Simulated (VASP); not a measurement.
# Nd2CdC2 (P4/mmm) in VASP: a series of runs

The runs below take Nd2CdC2 through relaxation of cell and atoms, single point, with PBE.

Everything below comes from runs of VASP 6.6.1. Logs are shortened: lines on timing, memory, paths and dates and some standing lists are left out, and cuts for length are marked.

### 1 The cell of the first run

The structure is tetragonal, space group P4/mmm (No. 123). The conventional cell has a = 4.199 Å, b = 4.199 Å, c = 6.409 Å, α = 90.00°, β = 90.00°, γ = 90.00°. Nd (site symmetry 4/mmm) has 4 C at 2.10 Å within 2.8 Å. Within 2.8 Å of Nd (site symmetry 4/mmm) lie 4 C at 2.10 Å. Cd (site symmetry 4/mmm) has 2 Nd at 3.20 Å and 8 C at 3.83 Å and 4 Cd at 4.20 Å within 4.2 Å. C (site symmetry mmm) has 4 Nd at 2.10 Å within 2.8 Å.

The cell was generated, and may not be a known phase.

### 2 Relaxation of cell and atoms, PBE

Input file INCAR:

```
SYSTEM = Nd2CdC2
PREC = Accurate
ENCUT = 600
EDIFF = 1E-7
ISMEAR = 0
SIGMA = 0.2
LREAL = .FALSE.
LASPH = .TRUE.
NELM = 200
ALGO = Normal
ISIF = 3
LWAVE = .FALSE.
LCHARG = .FALSE.
GGA = PE
IBRION = 2
NSW = 36
EDIFFG = -0.08
GGA_COMPAT = .FALSE.
NELMIN = 4
LMAXMIX = 6
```

Input file KPOINTS:

```
regular mesh
0
G
  4 4 3
  0 0 0
```

Input file POSCAR:

```
Nd2CdC2
1.0
    4.1993473600      0.0000000000      0.0000000000
    0.0000000000      4.1993473600      0.0000000000
    0.0000000000      0.0000000000      6.4092315100
Nd Cd C
2 1 2
Direct
    0.5000000000      0.5000000000      0.0000000000
    0.0000000000      0.0000000000      0.0000000000
    0.5000000000      0.5000000000      0.5000000000
    0.0000000000      0.5000000000      0.0000000000
    0.5000000000      0.0000000000      0.0000000000
```

Potentials or basis: VASP PAW PBE potentials, release 64 (Nd_3, Cd, C), 4f in core.

On the command line:

```bash
$ cat potpaw_PBE.64/Nd_3/POTCAR potpaw_PBE.64/Cd/POTCAR potpaw_PBE.64/C/POTCAR > POTCAR
$ mpirun -np 1 vasp_std > vasp.out
```

OUTCAR:

```text
SYSTEM = Nd2CdC2
   PREC = Accurate
   ENCUT = 600
   EDIFF = 1E-7
   ISMEAR = 0
   LREAL = .FALSE.
   LASPH = .TRUE.
   NELM = 200
   ISIF = 3
   GGA = PE
   IBRION = 2
   NSW = 36
   EDIFFG = -0.08
   NELMIN = 4

 ion  position               nearest neighbor table
   1  0.500  0.500  0.000-   4 2.10   5 2.10   5 2.10   4 2.10   2 2.97   2 2.97   2 2.97   2 2.97
                             3 3.20   3 3.20
   2  0.000  0.000  0.000-   4 2.10   5 2.10   4 2.10   5 2.10   1 2.97   1 2.97   1 2.97   1 2.97

   3  0.500  0.500  0.500-   1 3.20   1 3.20
   4  0.000  0.500  0.000-   1 2.10   2 2.10   2 2.10   1 2.10
   5  0.500  0.000  0.000-   1 2.10   2 2.10   1 2.10   2 2.10

  LATTYP: Found a simple tetragonal cell.
 ALAT       =     4.1993473600
 C/A-ratio  =     1.5262446663

  Lattice vectors:

 A1 = (   4.1993473600,   0.0000000000,   0.0000000000)
 A2 = (   0.0000000000,   4.1993473600,   0.0000000000)
 A3 = (   0.0000000000,   0.0000000000,   6.4092315100)

Analysis of symmetry for initial positions (statically):
=====================================================================
 Subroutine PRICEL returns:
 Original cell was already a primitive cell.

 Routine SETGRP: Setting up the symmetry group for a
 simple tetragonal supercell.

 Subroutine GETGRP returns: Found 16 space group operations
 (whereof 16 operations were pure point group operations)
 out of a pool of 16 trial point group operations.

The static configuration has the point symmetry D_4h.

Analysis of symmetry for dynamics (positions and initial velocities):
=====================================================================
 Subroutine PRICEL returns:
 Original cell was already a primitive cell.

 Routine SETGRP: Setting up the symmetry group for a
 simple tetragonal supercell.

 Subroutine GETGRP returns: Found 16 space group operations
 (whereof 16 operations were pure point group operations)
 out of a pool of 16 trial point group operations.

The dynamic configuration has the point symmetry D_4h.

 Subroutine INISYM returns: Found 16 space group operations
 (whereof 16 operations are pure point group operations),
 and found     1 'primitive' translations

----------------------------------------------------------------------------------------

                                     Primitive cell

  volume of cell :     113.0237

  direct lattice vectors                    reciprocal lattice vectors
     4.199347360  0.000000000  0.000000000     0.238132242  0.000000000  0.000000000
     0.000000000  4.199347360  0.000000000     0.000000000  0.238132242  0.000000000
     0.000000000  0.000000000  6.409231510     0.000000000  0.000000000  0.156024946

  length of vectors
     4.199347360  4.199347360  6.409231510     0.238132242  0.238132242  0.156024946

  position of ions in fractional coordinates (direct lattice)
     0.500000000  0.500000000  0.000000000
     0.000000000  0.000000000  0.000000000
     0.500000000  0.500000000  0.500000000
     0.000000000  0.500000000  0.000000000
     0.500000000  0.000000000  0.000000000

  ion indices of the primitive-cell ions
   primitive index   ion index
                 1           1
                 2           2
                 3           3
                 4           4
                 5           5

----------------------------------------------------------------------------------------

 KPOINTS: regular mesh

Automatic generation of k-mesh.
 Grid dimensions read from file:
 generate k-points for:    4    4    3

 Generating k-lattice:

  Cartesian coordinates                     Fractional coordinates (reciprocal lattice)
     0.059533060  0.000000000  0.000000000     0.250000000  0.000000000  0.000000000
     0.000000000  0.059533060  0.000000000     0.000000000  0.250000000  0.000000000
     0.000000000  0.000000000  0.052008315     0.000000000  0.000000000  0.333333333

  Length of vectors
     0.059533060  0.059533060  0.052008315

  Shift w.r.t. Gamma in fractional coordinates (k-lattice)
     0.000000000  0.000000000  0.000000000

 Subroutine IBZKPT returns following result:
 ===========================================

 Found     12 irreducible k-points:

 Following reciprocal coordinates:
            Coordinates               Weight
  0.000000  0.000000  0.000000      1.000000
  0.250000  0.000000  0.000000      4.000000
  0.500000  0.000000  0.000000      2.000000
  0.250000  0.250000  0.000000      4.000000
  0.500000  0.250000  0.000000      4.000000
  0.500000  0.500000  0.000000      1.000000
  0.000000  0.000000  0.333333      2.000000
  0.250000  0.000000  0.333333      8.000000
  0.500000  0.000000  0.333333      4.000000
  0.250000  0.250000  0.333333      8.000000
  0.500000  0.250000  0.333333      8.000000
  0.500000  0.500000  0.333333      2.000000
   k-points           NKPTS =     12   k-points in BZ     NKDIM =     12   number of bands    NBANDS=     25
   number of dos      NEDOS =    301   number of ions     NIONS =      5
   total plane-waves  NPLWV =  69984
   dimension x,y,z NGX =    36 NGY =   36 NGZ =   54
   dimension x,y,z NGXF=    72 NGYF=   72 NGZF=  108
   ions per type =               2   1   2
   NGX,Y,Z   is equivalent  to a cutoff of  14.25, 14.25, 14.01 a.u.
   NGXF,Y,Z  is equivalent  to a cutoff of  28.50, 28.50, 28.01 a.u.
 SYSTEM =  Nd2CdC2
   PREC   = accura    normal or accurate (medium, high low for compatibility)
   ISTART =      0    job   : 0-new  1-cont  2-samecut
   ICHARG =      2    charge: 1-file 2-atom 10-const
   ISPIN  =      1    spin polarized calculation?
   LNONCOLLINEAR =      F non collinear calculations
   LSORBIT =      F    spin-orbit coupling
   LASPH  =      T    aspherical Exc in radial PAW
   ENCUT  =  600.0 eV  44.10 Ry    6.64 a.u.   8.39  8.39 12.80*2*pi/ulx,y,z
   NELM   =    200;   NELMIN=  4; NELMDL= -5     # of ELM steps
   EDIFF  = 0.1E-06   stopping-criterion for ELM
   LREAL  =      F    real-space projection
   EDIFFG = -.8E-01   stopping-criterion for IOM
   NSW    =     36    number of steps for IOM
   IBRION =      2    ionic relax: 0-MD 1-quasi-New 2-CG
   NFREE  =      1    steps in history (QN), initial steepest desc. (CG)
   ISIF   =      3    stress and relaxation
   ISYM   =      2    0-nonsym 1-usesym 2-fastsym
   POTIM  = 0.5000    time-step for ionic-motion
   TEBEG  =    0.0;   TEEND  =   0.0 temperature during run
   PSTRESS=    0.0 pullay stress
   NELECT =      42.0000    total number of electrons
   NUPDOWN=      -1.0000    fix difference up-down
   EMIN   =  10.00;   EMAX   =-10.00  energy-range for DOS
   EFERMI =   0.00;   METHOD = LEGACY
   ISMEAR =     0;   SIGMA  =   0.20  broadening in eV -4-tet -1-fermi 0-gaus
   EFERMI_NEDOS =   21; number of points for ismear=-14 and -15
   IALGO  =     38    algorithm
   IMIX   =      4    mixing-type and parameters
     AMIX     =   0.40;   BMIX     =  1.00
     AMIX_MAG =   1.60;   BMIX_MAG =  1.00
  volume/ion in A,a.u.               =      22.60       152.54
  Fermi-wavevector in a.u.,A,eV,Ry     =   1.176977  2.224165 18.847817  1.385275
  Thomas-Fermi vector in A             =   2.313332
   LORBIT       =      0    0 simple, 1 ext, 2 COOP (PROOUT), +10 PAW based schemes
   GGA     = PE    functional components
   LHFCALC =     F    Hartree Fock is set to
   AEXX    =    0.0000 exact exchange contribution
   IVDW    =     0    specifies the selected vdW correction
   LEPSILON=     F    determine dielectric tensor
   LRPA    =     F    only Hartree local field effects (RPA)
 conjugate gradient relaxation of ions
 non-spin polarized calculation
 Gauss-broadening in eV      SIGMA  =   0.20
  energy-cutoff  :      600.00
  volume of cell :      113.02
 maximum number of plane-waves:      3792
 NGX is ok and might be reduce to    36

--------------------------------------- Ionic step        1  -------------------------------------------

 number of electron      42.0000001 magnetization

 Free energy of the ion-electron system (eV)
  ---------------------------------------------------
  ext. energy  EPLUGINS =         0.00000000
  ---------------------------------------------------
  free energy    TOTEN  =       -17.42163954 eV

  energy without entropy =      -17.38605579  energy(sigma->0) =      -17.40384767

------------------------ aborting loop because EDIFF is reached ----------------------------------------

  FORCE on cell =-STRESS in cart. coord.  units (eV):
  Direction    XX          YY          ZZ          XY          YZ          ZX
  --------------------------------------------------------------------------------------
  -------------------------------------------------------------------------------------
  Total       45.0529362     45.0529362      1.3996859      0.0000000     -0.0000000      0.0000000
  in kB      638.6517754    638.6517754     19.8413679      0.0000000     -0.0000000      0.0000000
  external PRESSURE =     432.3816395 kB  Pullay stress =       0.0000000 kB
[... 24 lines left out ...]
  energy  without entropy=      -17.3860557897  energy(sigma->0) =      -17.40384767

--------------------------------------- Ionic step        2  -------------------------------------------

 number of electron      41.9999972 magnetization

 E-fermi :  -0.5392     XC(G=0):  -6.6917

 val. band max:       -0.5504188244   @ k =   0.2500   0.2500   0.0000
 cond. band min:      -0.4952668939   @ k =   0.2500   0.0000   0.3333
 fundamental gap:      0.0551519305
 Fermi energy:        -0.5392049563

 k-point     1 :       0.0000    0.0000    0.0000
  band No.  band energies     occupation
      1     -39.4745      2.00000
      2     -38.7812      2.00000
      3     -20.8117      2.00000
      4     -20.2693      2.00000
      5     -20.2693      2.00000
      6     -20.0328      2.00000
[... 517 lines left out ...]
  energy  without entropy=      -24.2585200452  energy(sigma->0) =      -24.27611629

--------------------------------------- Ionic step        7  -------------------------------------------

 number of electron      42.0000007 magnetization

 Free energy of the ion-electron system (eV)
  ---------------------------------------------------
  ext. energy  EPLUGINS =         0.00000000
  ---------------------------------------------------
  free energy    TOTEN  =       -24.30006965 eV

  energy without entropy =      -24.26503717  energy(sigma->0) =      -24.28255341

 E-fermi :   0.6833     XC(G=0):  -7.7999

 val. band max:        0.4095666602   @ k =   0.2500   0.2500   0.3333
 cond. band min:       0.8028924444   @ k =   0.2500   0.0000   0.0000
 fundamental gap:      0.3933257841
 Fermi energy:         0.6832689862

 k-point     1 :       0.0000    0.0000    0.0000
  band No.  band energies     occupation
      1     -36.4811      2.00000
      2     -36.0265      2.00000
      3     -17.9344      2.00000
      4     -17.8640      2.00000
      5     -17.8640      2.00000
      6     -17.4513      2.00000
[... 357 lines left out ...]
  FREE ENERGIE OF THE ION-ELECTRON SYSTEM (eV)
  ---------------------------------------------------
  free  energy   TOTEN  =       -24.3000696541 eV

  energy  without entropy=      -24.2650371669  energy(sigma->0) =      -24.28255341

 reached required accuracy - stopping structural energy minimisation
```

It took 10 min on 1 thread of Intel Xeon Platinum 8175M at 2.50GHz (Skylake/Cascade Lake), shared host; peak memory 0.28 GiB.

What came out:

| Quantity | Value |
| --- | --- |
| Free energy | -24.3001 eV |
| Relaxed volume | 32.95 Å³/atom |
| Relaxed cell | a = 4.990 Å, b = 4.990 Å, c = 6.616 Å, α = 90.00°, β = 90.00°, γ = 90.00° |
| Space group after relaxing (to 0.1 Å) | P4/mmm (No. 123) |
| Energy gained by relaxing | 1375.7 meV/atom |
| Ionic steps | 7 |
| Pressure after relaxing | 0.0 GPa |
| Band gap on the k mesh | zero (bands 21 and 22 overlap by 2.50 eV) |

The path:
| step | energy change (eV) | largest force (eV/Å) | pressure (GPa) | volume (Å³) |
| --- | --- | --- | --- | --- |
| 1 | 0.0000 | 0.0000 | 43.24 | 113.02 |
| 2 | -2.1724 | 0.0000 | -9.17 | 235.78 |
| 3 | -6.8432 | 0.0000 | -1.11 | 164.23 |
| 4 | -6.8645 | 0.0000 | -0.13 | 161.65 |
| 5 | -6.8665 | 0.0000 | 0.30 | 160.59 |
| 6 | -6.8721 | 0.0000 | 0.22 | 161.78 |
| 7 | -6.8784 | 0.0000 | 0.04 | 164.76 |

Final structure:
```
CELL_PARAMETERS angstrom
4.99023 0.00000 0.00000
0.00000 4.99023 0.00000
0.00000 0.00000 6.61626
ATOMIC_POSITIONS crystal
Nd 0.50000 0.50000 0.00000
Nd 0.00000 0.00000 0.00000
Cd 0.50000 0.50000 0.50000
C 0.00000 0.50000 0.00000
C 0.50000 0.00000 0.00000
```

Caveat: the k points lie up to 0.32 Å⁻¹ apart in the final cell, too coarse for converged energies and pressures of a metal; the volume moved by over 15 % at a fixed basis, so the end points are rough; spin-orbit coupling is left out, which moves the levels of the heavy elements; the 4f electrons are frozen in the core, so they carry no moment and show no levels. Spin polarisation is off, so any magnetic state and its effect on volume and gap are missing.

### 3 Single point, PBE

Input file INCAR:

```
SYSTEM = Nd2CdC2
  PREC = Accurate
  ENCUT = 600
  EDIFF = 1E-6
  ISMEAR = 0
  SIGMA = 0.2
  LREAL = .False.
  LASPH = .True.
  NELM = 200
  ALGO = Normal
  ISIF = 2
  LWAVE = .False.
  LCHARG = .False.
  GGA = PE
  NBANDS = 53
  GGA_COMPAT = .False.
  LMAXMIX = 6
```

Input file KPOINTS:

```
regular mesh
0
Gamma
  3 3 2
  0 0 0
```

Input file POSCAR:

```
Nd2CdC2
1.0
    6.1278045585      0.0000000000      0.0000000000
    0.0000000000      6.1278045585      0.0000000000
    0.0000000000      0.0000000000      6.9909558606
Nd Cd C
4 2 4
Direct
    0.5000000000      0.0000000000      0.7131810181
    0.0000000000      0.5000000000      0.2868189819
    0.5000000000      0.0000000000      0.2868091529
    0.0000000000      0.5000000000      0.7131908471
    0.0000000000      0.0000000000      0.5000000000
    0.5000000000      0.5000000000      0.5000000000
    0.2500000000      0.7500000000      0.5000000000
    0.7500000000      0.2500000000      0.5000000000
    0.7500000000      0.7500000000      0.5000000000
    0.2500000000      0.2500000000      0.5000000000
```

Potentials or basis: VASP PAW PBE potentials, release 64 (Nd_3, Cd, C), 4f in core.

On the command line:

```bash
$ cat potpaw_PBE.64/Nd_3/POTCAR potpaw_PBE.64/Cd/POTCAR potpaw_PBE.64/C/POTCAR > POTCAR
$ mpirun -np 1 vasp_std > vasp.out
```

Run time: 3.8 min. Hardware: 1 thread of Intel Xeon Platinum 8175M at 2.50GHz (Skylake/Cascade Lake), shared host; peak memory 0.4 GiB.

It converged, with:

```yaml
Free_energy: -49.7678 eV
Pressure: 0.8 GPa
Band_gap_on_the_k_mesh: zero (bands 42 and 43 overlap by 0.37 eV)
```

Forces on the atoms (eV/Å):
```
Nd   0.000  0.000  0.003
Nd   0.000  0.000 -0.003
Nd   0.000  0.000 -0.003
Nd   0.000  0.000  0.003
Cd   0.000  0.000  0.000
Cd   0.000  0.000  0.000
C    0.000  0.000  0.000
C    0.000  0.000  0.000
C    0.000  0.000  0.000
C    0.000  0.000  0.000
```

Stress tensor (GPa, compression positive):
```
1.16 0.00 0.00
0.00 1.16 0.00
0.00 0.00 0.08
```

Levels at points of the mesh, in eV from the Fermi level:
```csv
k point,band 40,band 41,band 42,band 43,band 44,band 45
"(0.00, 0.00, 0.00)",-0.35,-0.31,-0.31,-0.25,-0.10,0.61
"(0.00, 0.00, 0.50)",-0.34,-0.33,-0.33,-0.19,0.45,1.12
```

Caveat: the k points lie up to 0.45 Å⁻¹ apart; spin-orbit coupling is left out, which moves the levels of the heavy elements; the 4f electrons are frozen in the core, so they carry no moment and show no levels.

The gap in the log of VASP goes by the Fermi energy; the results here count the filled bands.